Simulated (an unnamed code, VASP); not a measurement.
## One calculation of TiO2, two programs

Contents of POSCAR:

```
TiO2
1.0
   -1.8888992478      1.8888992478      4.7917228026
    1.8888992478     -1.8888992478      4.7917228026
    1.8888992478      1.8888992478     -4.7917228026
Ti O
2 4
Direct
    0.0000000000      0.0000000000      0.0000000000
    0.7500000000      0.2500000000      0.5000000000
    0.2072852571      0.2072852571      0.0000000000
    0.9572852571      0.4572852571      0.5000000000
    0.5427147429      0.0427147429      0.5000000000
    0.7927147429      0.7927147429      0.0000000000
```

Contents of INCAR.step1:

```
ALGO = Normal ; EDIFF = 1E-4
ENCUT = 520 ; GGA = PE
ISMEAR = 0 ; LASPH = T
LCHARG = F ; LREAL = F
LWAVE = T ; NBANDS = 33
NELM = 80 ; PREC = Accurate
SIGMA = 0.01
```

Contents of INCAR.step2:

```
ALGO = Normal ; EDIFF = 1E-7
ENCUT = 520 ; ISIF = 2
ISMEAR = 0 ; ISTART = 1
LASPH = T ; LCHARG = F
LMIXTAU = T ; LREAL = F
LWAVE = F ; METAGGA = R2SCAN
NBANDS = 33 ; NELM = 80
PREC = Accurate ; SIGMA = 0.01
```

KPOINTS

```
k-points
0
Gamma
  10 10 10
```

Input for the unnamed code:

```yaml
crystal:
  lattice:
    - [-1.8888992478, 1.8888992478, 4.7917228026]
    - [1.8888992478, -1.8888992478, 4.7917228026]
    - [1.8888992478, 1.8888992478, -4.7917228026]
  atoms:
    - { symbol: Ti, position: [0.0, 0.0, 0.0] }
    - { symbol: Ti, position: [0.75, 0.25, 0.5] }
    - { symbol: O, position: [0.2072852571, 0.2072852571, 0.0] }
    - { symbol: O, position: [0.9572852571, 0.4572852571, 0.5] }
    - { symbol: O, position: [0.5427147429, 0.0427147429, 0.5] }
    - { symbol: O, position: [0.7927147429, 0.7927147429, 0.0] }
kpoints:
  mp_grid: { grid: [10, 10, 10] }
  band_path:
    path:
      - [0.0, 0.0, 0.0]
      - [0.0, 0.0, 0.5]
      - [0.25, 0.25, 0.25]
      - [0.0, 0.5, 0.0]
      - [0.5, 0.5, -0.5]
      - [0.2888484972, 0.7111515028, -0.2888484972]
      - [-0.2888484972, 0.2888484972, 0.2888484972]
      - [-0.0776969943, 0.0776969943, 0.5]
      - [0.5, 0.5, -0.0776969943]
      - [0.0, 0.0, 0.4375]
      - [0.3, 0.3, -0.3]
    npoints: 1
hamiltonian:
  xc: r2scan
scf:
  occupations: { method: fixed }
  n_extra_bands: 5
output:
  forces: true
  stress: true
  eigenvalues: true
```

Alike in both runs: task single point; functional r2SCAN; k mesh 10 × 10 × 10; no spin polarisation.

|  | VASP | unnamed code |
| --- | --- | --- |
| version | VASP 6.6.1 | unnamed code |
| potentials or method | VASP PAW PBE potentials, release 64 (Ti_sv, O) | plane waves, PAW |
| plane-wave cutoff (eV) | 520 | 500 |
| occupations | gaussian, width 0.01 eV | fixed |
| valence electrons in the cell | 48 | 48 |

The unnamed code gave:

```
gap on the k mesh at the Fermi level (eV)                     : 2.54
pressure (GPa)                                                : 0.0
traceless stress, the component that is largest in VASP (GPa) : -0.02
rms of the force components (eV/Å)                            : 0.001
```

Task: What did VASP give for the same quantities?

Result: gap on the k mesh at the Fermi level (eV): 2.56; pressure (GPa): 1.2; traceless stress, the component that is largest in VASP (GPa): -0.14; rms of the force components (eV/Å): 0.012.

VASP's potentials were made for PBE, not for r2SCAN. Atom by atom the forces differ by 0.013 eV/Å (rms over components).

Time and hardware:

|  | unnamed code | VASP |
| --- | --- | --- |
| wall time | 23 s | not given |
| run on | 2 threads | 1 core |
| processor | Arm Neoverse V1 | Intel Xeon 8259CL |
| launch command | `dft run input.yaml --threads 2 --pin off --max-ram 3686MiB --backend cpu --events-out ev --progress --plain --runs-dir out` | `mpirun -np 1 vasp_std > vasp.out` |

Each time is that of a single run on a host shared with other jobs, which can slow it. A run may also have computed things that aren't shown. The unnamed code was a development build.
